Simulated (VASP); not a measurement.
# K2Ta2Ga (I4/mmm) in VASP: single point with PBE

Aim: the single point of K2Ta2Ga with PBE.

All numbers are computed with VASP 6.6.1; they aren't measurements. Logs are shortened: lines on timing, memory, paths and dates and some standing lists are left out, and cuts for length are marked.

## (1) The cell of the first run

It takes space group I4/mmm (No. 139, tetragonal). The conventional cell has a = 4.527 Å, b = 4.527 Å, c = 11.878 Å, α = 90.00°, β = 90.00°, γ = 90.00°. K (site symmetry 4mm) has 4 Ta at 2.70 Å and 1 K at 2.99 Å and 4 Ga at 3.53 Å within 3.6 Å. Ta (site symmetry -4m2) has 4 K at 2.70 Å and 4 Ta at 3.20 Å and 4 Ga at 3.73 Å within 3.8 Å. Ga (site symmetry 4/mmm) has 10 K at 3.53 to 4.44 Å and 8 Ta at 3.73 Å and 4 Ga at 4.53 Å within 4.6 Å.

## (2) Single point, PBE

File INCAR:

```
ALGO = Fast
EDIFF = 1E-6
ENCUT = 520
GGA = PE
ISIF = 2
ISMEAR = 0
LASPH = T
LCHARG = T
LELF = T
LREAL = F
LVHAR = T
LWAVE = F
NBANDS = 34
NELM = 80
PREC = Accurate
SIGMA = 0.1
```

File KPOINTS:

```
k-points
0
Gamma
  6 6 6
```

File POSCAR:

```
K2Ta2Ga
1.0
   -2.2635147031      2.2635147031      5.9389247161
    2.2635147031     -2.2635147031      5.9389247161
    2.2635147031      2.2635147031     -5.9389247161
K Ta Ga
2 2 1
Direct
    0.6260000000      0.6260000000      0.0000000000
    0.3740000000      0.3740000000      0.0000000000
    0.2500000000      0.7500000000      0.5000000000
    0.7500000000      0.2500000000      0.5000000000
    0.0000000000      0.0000000000      0.0000000000
```

Potentials or basis: VASP PAW PBE potentials, release 64 (K_sv, Ta_pv, Ga_d).

On the command line:

```
$ cat potpaw_PBE.64/K_sv/POTCAR potpaw_PBE.64/Ta_pv/POTCAR potpaw_PBE.64/Ga_d/POTCAR > POTCAR
$ mpirun -np 1 vasp_std > vasp.out
```

OUTCAR:

```text
EDIFF = 1E-6
   ENCUT = 520
   GGA = PE
   ISIF = 2
   ISMEAR = 0
   LASPH = T
   LREAL = F
   NELM = 80
   PREC = Accurate

 ion  position               nearest neighbor table
   1  0.626  0.626  0.000-   3 2.70   4 2.70   3 2.70   4 2.70   2 2.99
   2  0.374  0.374  0.000-   3 2.70   4 2.70   3 2.70   4 2.70   1 2.99
   3  0.250  0.750  0.500-   1 2.70   2 2.70   2 2.70   1 2.70   4 3.20   4 3.20   4 3.20   4 3.20

   4  0.750  0.250  0.500-   1 2.70   2 2.70   2 2.70   1 2.70   3 3.20   3 3.20   3 3.20   3 3.20

   5  0.000  0.000  0.000-

  LATTYP: Found a body centered tetragonal cell.
 ALAT       =     4.5270294062
 C/A-ratio  =     2.6237623763

  Lattice vectors:

 A1 = (  -2.2635147031,   2.2635147031,   5.9389247161)
 A2 = (   2.2635147031,  -2.2635147031,   5.9389247161)
 A3 = (   2.2635147031,   2.2635147031,  -5.9389247161)

Analysis of symmetry for initial positions (statically):
=====================================================================
 Subroutine PRICEL returns:
 Original cell was already a primitive cell.

 Routine SETGRP: Setting up the symmetry group for a
 body centered tetragonal supercell.

 Subroutine GETGRP returns: Found 16 space group operations
 (whereof 16 operations were pure point group operations)
 out of a pool of 16 trial point group operations.

The static configuration has the point symmetry D_4h.

Analysis of symmetry for dynamics (positions and initial velocities):
=====================================================================
 Subroutine PRICEL returns:
 Original cell was already a primitive cell.

 Routine SETGRP: Setting up the symmetry group for a
 body centered tetragonal supercell.

 Subroutine GETGRP returns: Found 16 space group operations
 (whereof 16 operations were pure point group operations)
 out of a pool of 16 trial point group operations.

The dynamic configuration has the point symmetry D_4h.

 Subroutine INISYM returns: Found 16 space group operations
 (whereof 16 operations are pure point group operations),
[... 95 lines left out ...]
   ICHARG =      2    charge: 1-file 2-atom 10-const
   ISPIN  =      1    spin polarized calculation?
   LNONCOLLINEAR =      F non collinear calculations
   LSORBIT =      F    spin-orbit coupling
   LASPH  =      T    aspherical Exc in radial PAW
   ENCUT  =  520.0 eV  38.22 Ry    6.18 a.u.  12.54 12.54 12.54*2*pi/ulx,y,z
   NELM   =     80;   NELMIN=  2; NELMDL= -5     # of ELM steps
   EDIFF  = 0.1E-05   stopping-criterion for ELM
   LREAL  =      F    real-space projection
   EDIFFG = 0.1E-04   stopping-criterion for IOM
   NSW    =      0    number of steps for IOM
   IBRION =     -1    ionic relax: 0-MD 1-quasi-New 2-CG
   NFREE  =      0    steps in history (QN), initial steepest desc. (CG)
   ISIF   =      2    stress and relaxation
   ISYM   =      2    0-nonsym 1-usesym 2-fastsym
   POTIM  = 0.5000    time-step for ionic-motion
   TEBEG  =    0.0;   TEEND  =   0.0 temperature during run
   PSTRESS=    0.0 pullay stress
   NELECT =      53.0000    total number of electrons
   NUPDOWN=      -1.0000    fix difference up-down
   EMIN   =  10.00;   EMAX   =-10.00  energy-range for DOS
   EFERMI =   0.00;   METHOD = LEGACY
   ISMEAR =     0;   SIGMA  =   0.10  broadening in eV -4-tet -1-fermi 0-gaus
   EFERMI_NEDOS =   21; number of points for ismear=-14 and -15
   IALGO  =     68    algorithm
   IMIX   =      4    mixing-type and parameters
     AMIX     =   0.40;   BMIX     =  1.00
     AMIX_MAG =   1.60;   BMIX_MAG =  1.00
  volume/ion in A,a.u.               =      24.34       164.27
  Fermi-wavevector in a.u.,A,eV,Ry     =   1.240858  2.344881 20.949268  1.539728
  Thomas-Fermi vector in A             =   2.375280
   LORBIT       =      0    0 simple, 1 ext, 2 COOP (PROOUT), +10 PAW based schemes
   GGA     = PE    functional components
   LHFCALC =     F    Hartree Fock is set to
   AEXX    =    0.0000 exact exchange contribution
   IVDW    =     0    specifies the selected vdW correction
   LEPSILON=     F    determine dielectric tensor
   LRPA    =     F    only Hartree local field effects (RPA)
 non-spin polarized calculation
 RMM-DIIS sequential band-by-band and
 Gauss-broadening in eV      SIGMA  =   0.10
  energy-cutoff  :      520.00
  volume of cell :      121.71
 maximum number of plane-waves:      3302
   NGX = 25   NGY = 25   NGZ = 25

 number of electron      53.0000002 magnetization

 Free energy of the ion-electron system (eV)
  ---------------------------------------------------
  ext. energy  EPLUGINS =         0.00000000
  ---------------------------------------------------
  free energy    TOTEN  =       -16.19360221 eV

  energy without entropy =      -16.15536078  energy(sigma->0) =      -16.17448150

 E-fermi :   3.2355     XC(G=0):  -9.9900

 val. band max:        3.2249521303   @ k =   0.5000   0.3333   0.0000
 cond. band min:       3.2457436635   @ k =   0.3333   0.0000   0.0000
 fundamental gap:      0.0207915331
 Fermi energy:         3.2354974534

 k-point     1 :       0.0000    0.0000    0.0000
  band No.  band energies     occupation
      1     -31.8970      2.00000
      2     -31.8970      2.00000
      3     -31.8699      2.00000
      4     -31.7713      2.00000
      5     -31.6491      2.00000
      6     -31.6491      2.00000
[... 877 lines left out ...]
     33       5.2897      0.00000
     34       5.9075      0.00000

 [... further k-points ...]

------------------------ aborting loop because EDIFF is reached ----------------------------------------

  FORCE on cell =-STRESS in cart. coord.  units (eV):
  Direction    XX          YY          ZZ          XY          YZ          ZX
  --------------------------------------------------------------------------------------
  -------------------------------------------------------------------------------------
  Total        3.3825419      3.3825419      7.1029017      0.0000000     -0.0000000      0.0000000
  in kB       44.5265777     44.5265777     93.5000694      0.0000000     -0.0000000      0.0000000
  external PRESSURE =      60.8510749 kB  Pullay stress =       0.0000000 kB

 VOLUME and BASIS-vectors are now :
 -----------------------------------------------------------------------------
  energy-cutoff  :      520.00
  volume of cell :      121.71
      direct lattice vectors                 reciprocal lattice vectors
    -2.263514703  2.263514703  5.938924716     0.000000000  0.220895406  0.084190325
     2.263514703 -2.263514703  5.938924716     0.220895406  0.000000000  0.084190325
     2.263514703  2.263514703 -5.938924716     0.220895406  0.220895406  0.000000000

 POSITION                                       TOTAL-FORCE (eV/Angst)
 -----------------------------------------------------------------------------------
      0.00000      0.00000      7.43553         0.000000      0.000000     -3.266752
      0.00000      0.00000      4.44232         0.000000      0.000000      3.266752
      2.26351      0.00000      2.96946        -0.000000     -0.000000      0.000000
      0.00000      2.26351      2.96946        -0.000000     -0.000000      0.000000
      0.00000      0.00000      0.00000        -0.000000     -0.000000      0.000000
 -----------------------------------------------------------------------------------
    total drift:                               -0.000000     -0.000000     -0.000000

  FREE ENERGIE OF THE ION-ELECTRON SYSTEM (eV)
  ---------------------------------------------------
  free  energy   TOTEN  =       -16.1936022126 eV

  energy  without entropy=      -16.1553607838  energy(sigma->0) =      -16.17448150
```

Wall time 26 min (1 thread of Oxide Virtual Turin-like, shared host); peak memory 0.39 GiB.

Results:

| Property | Result |
| --- | --- |
| Free energy | -16.1936 eV |
| Pressure | 6.1 GPa |
| Largest force | 3.267 eV/Å |
| Band gap on the k mesh | zero (an odd number of electrons rules out a gap without spin polarisation) |

Forces in eV/Å, atoms in the order of the input:
```
K    0.000  0.000 -3.267
K    0.000  0.000  3.267
Ta   0.000  0.000  0.000
Ta   0.000  0.000  0.000
Ga   0.000  0.000  0.000
```

Caveat: the cell stands under pressure; spin-orbit coupling is left out, which moves the levels of the heavy elements; forces of over 1 eV/Å act on the atoms, so gaps and moduli don't describe the material at rest.

The gap in the log of VASP goes by the Fermi energy; the results here count the filled bands.